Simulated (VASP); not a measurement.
# B15As16 (a cell with a defect) (vacancy hop of B) in VASP: notebook, part 2 of 2

VASP 6.6.1.

## Step 4: Single point, PBE

Input file INCAR:

```
ALGO = Normal ; EDIFF = 1E-6
ENCUT = 420 ; GGA = PE
GGA_COMPAT = F ; ISIF = 2
ISMEAR = -1 ; LASPH = T
LCHARG = F ; LREAL = Auto
LWAVE = F ; NBANDS = 84
NELECT = 128.0 ; NELM = 120
PREC = Accurate ; SIGMA = 0.01
```

Input file KPOINTS:

```
k-points
0
Gamma
  1 1 1
```

Input file POSCAR:

```
B15As16
1.0
   -4.8093418000      4.8093418000     -4.8093418000
    4.8093418000      4.8093418000      4.8093418000
    4.8093418000     -4.8093418000     -4.8093418000
B As
15 16
Direct
    0.0009693634      0.0006790950      0.7498427332
   -0.0118155462      0.2423895095      0.4955463968
    0.0072035845      0.5070135585      0.2496616065
   -0.0122659196      0.7379978691     -0.0076083176
    0.2567888812      0.0133783380      0.5000984750
    0.2469187156      0.2479865332      0.2470715431
    0.2632720968      0.5059828561     -0.0008537551
    0.2520837675      0.7545883929      0.7511827294
    0.4944193195     -0.0056987008      0.2496165899
    0.4967557099      0.2421207617      0.0035128508
    0.4954486703      0.7445249577      0.5064672259
    0.7594496611      0.0131260165      0.0041601327
    0.7534222251      0.2501139553      0.7482582128
    0.7589499045      0.5045213256      0.4951309553
    0.7513811973      0.7495671237      0.2528509203
    0.0021577797     -0.0037473943     -0.0026512984
    0.0051905232      0.2524709306      0.7551887870
    0.0066268943      0.5005200504      0.4969752826
    0.0047004353      0.7564637015      0.2548148065
    0.2471116734     -0.0007388745      0.7440109580
    0.2520916688      0.2700103370      0.5075020869
    0.2512864650      0.4989018456      0.2442693925
    0.2449541016      0.7499523116     -0.0024080218
    0.5023745661     -0.0032690544      0.5016540933
    0.5008913070      0.2480192820      0.2553045824
    0.5130099092      0.4946537591     -0.0075979212
    0.5072580826      0.7494916456      0.7677936303
    0.7423166513     -0.0051904192      0.2438662189
    0.7535413682      0.2589904298      0.0024547018
    0.7311435008      0.4883051772      0.7311866460
    0.7491454444      0.7542326270      0.5023423372
```

The run is started by

```sh
$ cat potpaw_PBE.64/B/POTCAR potpaw_PBE.64/As/POTCAR > POTCAR
$ mpirun -np 1 vasp_gam > vasp.out
```

Run time: 51 s. Hardware: 1 thread of Intel Xeon Platinum 8488C (Sapphire Rapids), shared host; peak memory 0.37 GiB.

The run converged. Its results:

```
Free energy   : -150.2315 eV
Largest force : 0.055 eV/Å
```

Forces in eV/Å, atoms in the order of the input:
```
B    0.000 -0.002  0.000
B    0.012 -0.007  0.002
B   -0.004  0.002 -0.003
B    0.002 -0.016  0.002
B    0.006  0.011 -0.002
B   -0.002  0.010  0.006
B   -0.005  0.011  0.003
B    0.004 -0.005  0.004
B    0.001 -0.005  0.000
B   -0.009 -0.011 -0.004
B    0.002 -0.013  0.002
B    0.000  0.006 -0.007
B   -0.001 -0.003 -0.006
B   -0.004  0.006  0.010
B    0.009  0.009 -0.003
As   0.002  0.001  0.002
As  -0.007 -0.003 -0.007
As  -0.001  0.005 -0.018
As  -0.003 -0.013  0.007
As   0.003 -0.001  0.002
As   0.033  0.033 -0.021
As  -0.001  0.000 -0.010
As  -0.006  0.009  0.002
As   0.007  0.005 -0.002
As   0.008 -0.006 -0.008
As  -0.045  0.028  0.015
As  -0.023 -0.032 -0.034
As  -0.020  0.002  0.006
As   0.008  0.005  0.020
As   0.022 -0.029  0.037
As   0.011  0.001  0.005
```

Levels at points of the mesh, in eV from the Fermi level:
| k point | band 62 | band 63 | band 64 | band 65 | band 66 | band 67 |
| --- | --- | --- | --- | --- | --- | --- |
| (0.00, 0.00, 0.00) | -0.32 | -0.25 | -0.25 | 0.41 | 0.44 | 0.61 |

Caveat: the k points lie up to 0.92 Å⁻¹ apart; the cell carries a net charge on a neutralising background, which shifts energy and pressure; the cell is charged against a uniform background, so pressure and absolute levels hang on convention.

## Step 5: Single point, PBE

Input file INCAR:

```
SYSTEM = B15As16
PREC     = Accurate       ! precision mode
ENCUT    = 420            ! plane-wave cutoff, eV
EDIFF    = 1E-6           ! SCF threshold, eV
ISMEAR   = -1             ! smearing method
SIGMA    = 0.01           ! smearing width, eV
LREAL    = Auto         
LASPH    = .True.         ! aspherical terms in the spheres
NELM     = 120            ! most SCF steps
ALGO     = Normal         ! electronic algorithm
ISIF     = 2              ! what is computed and relaxed
LWAVE    = .False.        ! write WAVECAR
LCHARG   = .True.         ! write CHGCAR
GGA      = PE             ! functional
LELF     = .True.         ! ELF
LVHAR    = .True.       
NBANDS   = 84             ! bands
NELECT   = 128.0        
GGA_COMPAT= .False.
```

Input file KPOINTS:

```
Automatic mesh
0
Gamma
  1 1 1
  0 0 0
```

Input file POSCAR:

```
B15As16
1.0
   -4.8093418000      4.8093418000     -4.8093418000
    4.8093418000      4.8093418000      4.8093418000
    4.8093418000     -4.8093418000     -4.8093418000
B As
15 16
Direct
    0.0029742116      0.0015102898      0.7552564677
    0.5040396588      0.5007382715      0.7498621745
   -0.0000779732      0.5031470211      0.2507567668
    0.0013892753      0.7506004252      0.0010006567
    0.2515630101      0.0134862529      0.5068858903
    0.2559870043      0.2468303459      0.2426909021
    0.2566048643      0.5095911461      0.0142103645
    0.2450134653      0.7378791418      0.7389625541
    0.4981456090     -0.0035163855      0.2484795321
    0.5017492207      0.2443557869     -0.0053516679
    0.5017997473      0.7573940783      0.5077381899
    0.7527620516      0.0070923427      0.0148173083
    0.7593372756      0.2456155227      0.7452072756
    0.7475633152      0.5090846319      0.5056079607
    0.7480495564      0.7385066705      0.2433297629
   -0.0036609999     -0.0027970563      0.0001447183
    0.0206672772      0.2571335229      0.7501406949
   -0.0164146162      0.4815284703      0.4895394418
    0.0077359858      0.7553058508      0.2533072197
    0.2496096243     -0.0051861567      0.7506318224
    0.2435363400      0.2623012779      0.4941929892
    0.2543092279      0.5034602656      0.2597938662
    0.2488935180      0.7517799005     -0.0033839350
    0.4967775424      0.0016814151      0.5000429581
    0.5078054548      0.2509966125      0.2486081359
    0.4962386953      0.4925811262     -0.0042765727
    0.5075221520      0.7547661720      0.7573953259
    0.7586919690      0.0019094089      0.2709699277
    0.7537034486      0.2521247294     -0.0028528852
    0.7537774712      0.4987166851      0.7548316695
    0.7488418685      0.7564228436      0.5009906969
```

The run is started by

```sh
$ cat potpaw_PBE.64/B/POTCAR potpaw_PBE.64/As/POTCAR > POTCAR
$ mpirun -np 1 vasp_gam > vasp.out
```

Wall time 74 s (1 thread of Intel Xeon Platinum 8488C (Sapphire Rapids), shared host); peak memory 0.38 GiB.

The run converged. Its results:

```yaml
Free_energy: -150.2317 eV
Largest_force: 0.056 eV/Å
```

Forces on the atoms (eV/Å):
```
B   -0.006  0.016  0.014
B    0.001  0.000  0.004
B    0.000  0.004 -0.008
B    0.007 -0.004 -0.001
B    0.009 -0.008  0.002
B   -0.020  0.015  0.014
B   -0.002  0.012 -0.003
B   -0.017  0.017  0.001
B    0.003  0.002  0.002
B    0.005 -0.001  0.008
B   -0.003 -0.007  0.000
B    0.006 -0.001  0.007
B   -0.010 -0.008 -0.004
B    0.010 -0.013  0.013
B   -0.016 -0.001 -0.012
As   0.009 -0.013 -0.011
As  -0.031  0.035  0.011
As  -0.040 -0.028 -0.028
As   0.004  0.000  0.011
As   0.012 -0.003  0.009
As   0.040 -0.028  0.016
As   0.005 -0.014 -0.004
As  -0.002 -0.011  0.004
As  -0.005  0.005  0.004
As  -0.003  0.007 -0.016
As  -0.003 -0.005  0.017
As   0.006 -0.012 -0.001
As   0.033  0.025 -0.028
As   0.007  0.005 -0.013
As  -0.004  0.005  0.000
As   0.006  0.009 -0.007
```

Levels at points of the mesh, in eV from the Fermi level:
```tsv
k point	band 60	band 61	band 62	band 63	band 64	band 65	band 66	band 67	band 68	band 69
(0.00, 0.00, 0.00)	-1.75	-1.75	-0.32	-0.25	-0.25	0.42	0.45	0.62	0.62	0.67
```

Caveat: the k points lie up to 0.92 Å⁻¹ apart; the cell carries a net charge on a neutralising background, which shifts energy and pressure; the cell is charged against a uniform background, so pressure and absolute levels hang on convention.
